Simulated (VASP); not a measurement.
# InP (Fm-3m) in VASP: a series of runs

Runs on InP. Level: PBEsol. Tasks: elastic constants, vibrations by perturbation theory.

Program: VASP 6.6.1. These are calculated values, not measurements. Logs are shortened: lines on timing, memory, paths and dates and some standing lists are left out, and cuts for length are marked.

## Step 1: The cell of the first run

The structure is cubic, space group Fm-3m (No. 225). Conventional cell: a = 5.367 Å, b = 5.367 Å, c = 5.367 Å, α = 90.00°, β = 90.00°, γ = 90.00°. Within 3.5 Å of In (site symmetry m-3m) lie 6 P at 2.68 Å. Within 3.5 Å of P (site symmetry m-3m) lie 6 In at 2.68 Å.

## Step 2: Elastic constants, PBEsol

Contents of INCAR:

```
  PREC = Accurate
  ENCUT = 600
  EDIFF = 1E-8
  ISMEAR = -1
  SIGMA = 0.15
  LREAL = F
  LASPH = T
  NELM = 60
  ALGO = Normal
  ISIF = 3
  LWAVE = F
  LCHARG = F
  GGA = PS
  NBANDS = 16
  IBRION = 6
  NFREE = 2
  POTIM = 0.015
  NSW = 1
```

Contents of KPOINTS:

```
Automatic mesh
0
Gamma
  14 14 14
```

Contents of POSCAR:

```
InP
1.0
    0.0000000000      2.6836306170      2.6836306170
    2.6836306170      0.0000000000      2.6836306170
    2.6836306170      2.6836306170      0.0000000000
In P
1 1
Direct
    0.0000000000      0.0000000000      0.0000000000
    0.5000000000      0.5000000000      0.5000000000
```

Potentials or basis: VASP PAW PBE potentials, release 64 (In_d, P).

Launch:

```
cat potpaw_PBE.64/In_d/POTCAR potpaw_PBE.64/P/POTCAR > POTCAR
mpirun -np 1 vasp_std > vasp.out
```

OUTCAR:

```text
PREC = Accurate
   ENCUT = 600
   EDIFF = 1E-8
   ISMEAR = -1
   LREAL = F
   LASPH = T
   NELM = 60
   ISIF = 3
   GGA = PS
   IBRION = 6
   NFREE = 2
   POTIM = 0.015
   NSW = 1

 ion  position               nearest neighbor table
   1  0.000  0.000  0.000-   2 2.68   2 2.68   2 2.68   2 2.68   2 2.68   2 2.68
   2  0.500  0.500  0.500-   1 2.68   1 2.68   1 2.68   1 2.68   1 2.68   1 2.68

  LATTYP: Found a face centered cubic cell.
 ALAT       =     5.3672612340

  Lattice vectors:

 A1 = (   0.0000000000,   2.6836306170,   2.6836306170)
 A2 = (   2.6836306170,   0.0000000000,   2.6836306170)
 A3 = (   2.6836306170,   2.6836306170,   0.0000000000)

Analysis of symmetry for initial positions (statically):
=====================================================================
 Subroutine PRICEL returns:
 Original cell was already a primitive cell.

 Routine SETGRP: Setting up the symmetry group for a
 face centered cubic supercell.

 Subroutine GETGRP returns: Found 48 space group operations
 (whereof 48 operations were pure point group operations)
 out of a pool of 48 trial point group operations.

The static configuration has the point symmetry O_h .

Analysis of symmetry for dynamics (positions and initial velocities):
=====================================================================
 Subroutine PRICEL returns:
 Original cell was already a primitive cell.

 Routine SETGRP: Setting up the symmetry group for a
 face centered cubic supercell.

 Subroutine GETGRP returns: Found 48 space group operations
 (whereof 48 operations were pure point group operations)
 out of a pool of 48 trial point group operations.

The dynamic configuration has the point symmetry O_h .

 Subroutine INISYM returns: Found 48 space group operations
 (whereof 48 operations are pure point group operations),
 and found     1 'primitive' translations
[... 346 lines left out ...]
      3      -6.1106      2.00000
      4      -6.1106      2.00000
      5      -6.1105      2.00000
      6      -4.6390      2.00000
[... 433 lines left out ...]
      3      -6.1307      2.00000
      4      -6.0577      2.00000
      5      -6.0369      2.00000
      6      -3.5658      2.00000
[... 8 lines left out ...]
     15      18.4848      0.00000
     16      18.7134      0.00000

 [... further k-points ...]

------------------------ aborting loop because EDIFF is reached ----------------------------------------

  FORCE on cell =-STRESS in cart. coord.  units (eV):
  Direction    XX          YY          ZZ          XY          YZ          ZX
  --------------------------------------------------------------------------------------
  -------------------------------------------------------------------------------------
  Total        1.2365581      1.2271133      1.2271133      0.0000000      0.0000000      0.0000000
  in kB       51.2538986     50.8624198     50.8624198      0.0000000      0.0000000      0.0000000
  external PRESSURE =      50.9929128 kB  Pullay stress =       0.0000000 kB
[... 17 lines left out ...]
  FREE ENERGIE OF THE ION-ELECTRON SYSTEM (eV)
  ---------------------------------------------------
  free  energy   TOTEN  =        -8.7982355213 eV

  energy  without entropy=       -8.7342739565  energy(sigma->0) =       -8.76625474

 INTERNAL STRAIN TENSORS FROM STRAINED CELLS
 ============================================

 INTERNAL STRAIN TENSOR FOR ION    1 for displacements in x,y,z  (eV/Angst):
          X           Y           Z          XY          YZ          ZX
  --------------------------------------------------------------------------------
  x    -0.00000    -0.00000     0.00000    -0.00000     0.00000     0.00000
  y    -0.00000    -0.00000     0.00000     0.00000     0.00000    -0.00000
  z    -0.00000    -0.00000     0.00000     0.00000    -0.00000    -0.00000

 INTERNAL STRAIN TENSORS FROM DISPLACED ATOMS
 ============================================

 INTERNAL STRAIN TENSOR FOR ION    1 for displacements in x,y,z  (eV/Angst):
          X           Y           Z          XY          YZ          ZX
  --------------------------------------------------------------------------------
  x     0.00000     0.00000     0.00000     0.00000     0.00000     0.00000
  y     0.00000     0.00000     0.00000     0.00000     0.00000     0.00000
  z     0.00000     0.00000     0.00000     0.00000     0.00000     0.00000

 INTERNAL STRAIN TENSOR FOR ION    2 for displacements in x,y,z  (eV/Angst):
          X           Y           Z          XY          YZ          ZX
  --------------------------------------------------------------------------------
  x     0.00000     0.00000     0.00000     0.00000     0.00000     0.00000
  y     0.00000     0.00000     0.00000     0.00000     0.00000     0.00000
  z     0.00000     0.00000     0.00000     0.00000     0.00000     0.00000

 Eigenvectors and eigenvalues of the dynamical matrix
 ----------------------------------------------------

   1 f  =    6.013067 THz    37.781214 2PiTHz  200.574325 cm-1    24.868036 meV
             X         Y         Z           dx          dy          dz
      0.000000  0.000000  0.000000    -0.460429    0.000000    0.000000
      2.683631  2.683631  2.683631     0.887697   -0.000000    0.000000
[... 21 lines left out ...]
   6 f/i=    0.003350 THz     0.021047 2PiTHz    0.111734 cm-1     0.013853 meV
             X         Y         Z           dx          dy          dz
      0.000000  0.000000  0.000000    -0.049937    0.554778    0.691183
      2.683631  2.683631  2.683631    -0.025901    0.287751    0.358501

--------------------------------------------------------------------------------------------------------

 ELASTIC MODULI CONTR FROM IONIC RELAXATION (kBar)
 Direction    XX          YY          ZZ          XY          YZ          ZX
 --------------------------------------------------------------------------------
 XX           0.0000      0.0000      0.0000      0.0000      0.0000      0.0000
 YY           0.0000      0.0000      0.0000      0.0000      0.0000      0.0000
 ZZ           0.0000      0.0000      0.0000      0.0000      0.0000      0.0000
 XY           0.0000      0.0000      0.0000      0.0000      0.0000      0.0000
 YZ           0.0000      0.0000      0.0000      0.0000      0.0000      0.0000
 ZX           0.0000      0.0000      0.0000      0.0000      0.0000      0.0000
 --------------------------------------------------------------------------------

 TOTAL ELASTIC MODULI (kBar)
 Direction    XX          YY          ZZ          XY          YZ          ZX
 --------------------------------------------------------------------------------
 XX        2102.5695    485.8126    485.8126     -0.0000      0.0000     -0.0000
 YY         485.8126   2102.5695    485.8126     -0.0000      0.0000      0.0000
 ZZ         485.8126    485.8126   2102.5695     -0.0000     -0.0000      0.0000
 XY          -0.0000     -0.0000     -0.0000    318.8863     -0.0000      0.0000
 YZ           0.0000      0.0000     -0.0000     -0.0000    318.8863      0.0000
 ZX          -0.0000      0.0000      0.0000      0.0000      0.0000    318.8863
 --------------------------------------------------------------------------------
```

OSZICAR:

```text
N       E                     dE             d eps       ncg     rms          rms(c)
DAV:   1     0.115231260196E+03    0.11523E+03   -0.92683E+03  3376   0.152E+03
DAV:   2    -0.192109804765E+01   -0.11715E+03   -0.11172E+03  3712   0.336E+02
DAV:   3    -0.893727449698E+01   -0.70162E+01   -0.69110E+01  4320   0.751E+01
[... 204 lines left out ...]
DAV:   3    -0.879824142781E+01    0.74985E-04   -0.39436E-04  8640   0.125E-01    0.248E-02
DAV:   4    -0.879823560211E+01    0.58257E-05   -0.65894E-05 10600   0.464E-02    0.140E-02
DAV:   5    -0.879823557072E+01    0.31392E-07   -0.84967E-06  8880   0.177E-02    0.698E-03
DAV:   6    -0.879823553105E+01    0.39666E-07   -0.51410E-07 10416   0.506E-03    0.295E-03
DAV:   7    -0.879823552130E+01    0.97589E-08   -0.61943E-08 10024   0.164E-03
  17 F= -.87982355E+01 E0= -.87662547E+01  d E =-.639616E-01
```

Run time: 63 min. Hardware: 1 thread of Intel Xeon Platinum 8488C (Sapphire Rapids), shared host; peak memory 0.92 GiB.

What came out:

```yaml
Elastic_constants_C11_C12_C44: 215, 54, 32 GPa
Voigt_bulk_modulus: 108 GPa
Highest_phonon_frequency_at_Γ_LO-TO_splitting_left_out: 201 cm⁻¹
```

Phonon frequencies in cm⁻¹ (negative: imaginary):
```tsv
q point	frequencies
(0.000, 0.000, 0.000)	0 0 0 201 201 201
```

Elastic tensor in Voigt notation (GPa, in the Cartesian axes of the cell as first typed):
```
215  54  54   0   0   0
 54 215  54   0   0   0
 54  54 215   0   0   0
  0   0   0  32   0   0
  0   0   0   0  32   0
  0   0   0   0   0  32
```

Clamped-ion elastic tensor (GPa):
```
215  54  54   0   0   0
 54 215  54   0   0   0
 54  54 215   0   0   0
  0   0   0  32   0   0
  0   0   0   0  32   0
  0   0   0   0   0  32
```

Note on the elastic constants: the cell is under a pressure of 5.1 GPa, the mean of the first three numbers on the first "in kB" line of OUTCAR. That line isn't among those quoted here. By the convention of its IBRION = 6 tables, VASP leaves the pressure out of the nine constants of the upper-left block (C11, C12, …, C33). The slopes of stress against strain, which give the moduli and decide stability, include it. So 5.1 GPa was added to those nine, and the others, such as C44, are unchanged. That makes C11 215 GPa in place of 210, and the Voigt bulk modulus 108 GPa in place of 102. The table in the OUTCAR excerpt is as VASP printed it.

Caveat: the cell is under stress, which shifts elastic constants; the PAW data sets were made with another functional, which shifts forces and pressure a little; spin-orbit coupling is left out, which moves the levels of the heavy elements.

## Step 3: Vibrations by perturbation theory, PBEsol

This run uses another cell than the first one, of 17.32 Å³/atom.

Contents of INCAR:

```
SYSTEM = InP
ALGO = Normal
EDIFF = 1E-8
ENCUT = 520
GGA = PS
IBRION = 8
ISIF = 2
ISMEAR = -1
LASPH = .TRUE.
LCHARG = .FALSE.
LREAL = .FALSE.
LWAVE = .FALSE.
NELM = 80
NSW = 1
PREC = Accurate
SIGMA = 0.15
```

Contents of KPOINTS:

```
k-points
0
G
  14 14 14
  0 0 0
```

Contents of POSCAR:

```
InP
1.0
    0.0000000000      2.5871656956      2.5871656956
    2.5871656956      0.0000000000      2.5871656956
    2.5871656956      2.5871656956      0.0000000000
In P
1 1
Direct
    0.0000000000      0.0000000000      0.0000000000
    0.5000000000      0.5000000000      0.5000000000
```

Potentials or basis: VASP PAW PBE potentials, release 64 (In_d, P).

Launch:

```
cat potpaw_PBE.64/In_d/POTCAR potpaw_PBE.64/P/POTCAR > POTCAR
mpirun -np 1 vasp_std > vasp.out
```

OUTCAR:

```text
SYSTEM = InP
   EDIFF = 1E-8
   ENCUT = 520
   GGA = PS
   IBRION = 8
   ISIF = 2
   ISMEAR = -1
   LASPH = .TRUE.
   LREAL = .FALSE.
   NELM = 80
   NSW = 1
   PREC = Accurate

 ion  position               nearest neighbor table
   1  0.000  0.000  0.000-   2 2.59   2 2.59   2 2.59   2 2.59   2 2.59   2 2.59
   2  0.500  0.500  0.500-   1 2.59   1 2.59   1 2.59   1 2.59   1 2.59   1 2.59

  LATTYP: Found a face centered cubic cell.
 ALAT       =     5.1743313912

  Lattice vectors:

 A1 = (   0.0000000000,   2.5871656956,   2.5871656956)
 A2 = (   2.5871656956,   0.0000000000,   2.5871656956)
 A3 = (   2.5871656956,   2.5871656956,   0.0000000000)

Analysis of symmetry for initial positions (statically):
=====================================================================
 Subroutine PRICEL returns:
[... 612 lines left out ...]
  energy without entropy =       -0.04727977

------------------------ aborting loop because EDIFF is reached ----------------------------------------

 INTERNAL STRAIN TENSOR  FOR ION    2  DIRECTION 1   (eV/Angst):
 -----------------------------------------------------------------------------
    -0.06383  0.00000  0.00000
    -0.00000  0.03710  0.00000
     0.00000  0.00000  0.03710

 INTERNAL STRAIN TENSOR FOR ION    2 for displacements in x,y,z  (eV/Angst):
          X           Y           Z          XY          YZ          ZX
  --------------------------------------------------------------------------------
  x     0.00000     0.00000     0.00000     0.00000     0.00000     0.00000
  y     0.00000     0.00000     0.00000     0.00000     0.00000     0.00000
  z     0.00000     0.00000     0.00000     0.00000     0.00000     0.00000

 SECOND DERIVATIVES (NOT SYMMETRIZED)
 ------------------------------------
               1X          1Y          1Z          2X          2Y          2Z
  1X    -6.245306    0.000000    0.000000    6.245306    0.000000    0.000000
  1Y     0.000000   -6.245306    0.000000    0.000000    6.245306    0.000000
  1Z     0.000000    0.000000   -6.245306    0.000000    0.000000    6.245306
  2X     6.221032    0.000000    0.000000   -6.221032    0.000000    0.000000
  2Y     0.000000    6.221032    0.000000    0.000000   -6.221032    0.000000
  2Z     0.000000    0.000000    6.221032    0.000000    0.000000   -6.221032

 Eigenvectors and eigenvalues of the dynamical matrix
 ----------------------------------------------------

   1 f  =    7.898133 THz    49.625432 2PiTHz  263.453350 cm-1    32.664038 meV
             X         Y         Z           dx          dy          dz
      0.000000  0.000000  0.000000    -0.000000   -0.461631   -0.000000
      2.587166  2.587166  2.587166     0.000000    0.887072    0.000000
[... 21 lines left out ...]
   6 f/i=    0.006298 THz     0.039570 2PiTHz    0.210069 cm-1     0.026045 meV
             X         Y         Z           dx          dy          dz
      0.000000  0.000000  0.000000     0.611459   -0.642641   -0.005290
      2.587166  2.587166  2.587166     0.318202   -0.334429   -0.002753

--------------------------------------------------------------------------------------------------------

 ELASTIC MODULI CONTR FROM IONIC RELAXATION (kBar)
 Direction    XX          YY          ZZ          XY          YZ          ZX
 --------------------------------------------------------------------------------
 XX           0.0000      0.0000      0.0000      0.0000      0.0000      0.0000
 YY           0.0000      0.0000      0.0000      0.0000      0.0000      0.0000
 ZZ           0.0000      0.0000      0.0000      0.0000      0.0000      0.0000
 XY           0.0000      0.0000      0.0000      0.0000      0.0000      0.0000
 YZ           0.0000      0.0000      0.0000      0.0000      0.0000      0.0000
 ZX           0.0000      0.0000      0.0000      0.0000      0.0000      0.0000
 --------------------------------------------------------------------------------
```

OSZICAR:

```text
N       E                     dE             d eps       ncg     rms          rms(c)
DAV:   1     0.111594421037E+03    0.11159E+03   -0.88668E+03  2719   0.175E+03
DAV:   2    -0.206551826120E+01   -0.11366E+03   -0.11028E+03  2839   0.347E+02
DAV:   3    -0.870205892828E+01   -0.66365E+01   -0.64023E+01  3518   0.851E+01
DAV:   4    -0.886008246627E+01   -0.15802E+00   -0.15697E+00  3241   0.128E+01
[... 45 lines left out ...]
RMM:   8    -0.472802870110E-01   -0.11416E-05    0.10241E-07 12377   0.166E-03    0.209E-03
RMM:   9    -0.472799187895E-01    0.36822E-06    0.13076E-06 12305   0.647E-04    0.106E-04
RMM:  10    -0.472797981326E-01    0.12066E-06    0.33849E-07 12320   0.265E-04    0.680E-05
RMM:  11    -0.472797767036E-01    0.21429E-07   -0.29050E-07 12651   0.106E-04    0.347E-05
RMM:  12    -0.472797742551E-01    0.24485E-08    0.22306E-08 12149   0.530E-05    0.550E-05
 Linear response finished
```

Run time: 3.1 min. Hardware: 1 thread of AMD EPYC 9R45 (Zen 5), shared host; peak memory 0.36 GiB.

What came out:

```yaml
Highest_phonon_frequency_at_Γ_LO-TO_splitting_left_out: 263 cm⁻¹
```

Phonon frequencies in cm⁻¹ (negative: imaginary):
| q point | frequencies |
| --- | --- |
| (0.000, 0.000, 0.000) | 0 0 0 263 263 263 |

Caveat: the cell stands under pressure or tension, which shifts response properties; the PAW data sets were made with another functional, which shifts forces and pressure a little; spin-orbit coupling is left out, which moves the levels of the heavy elements.
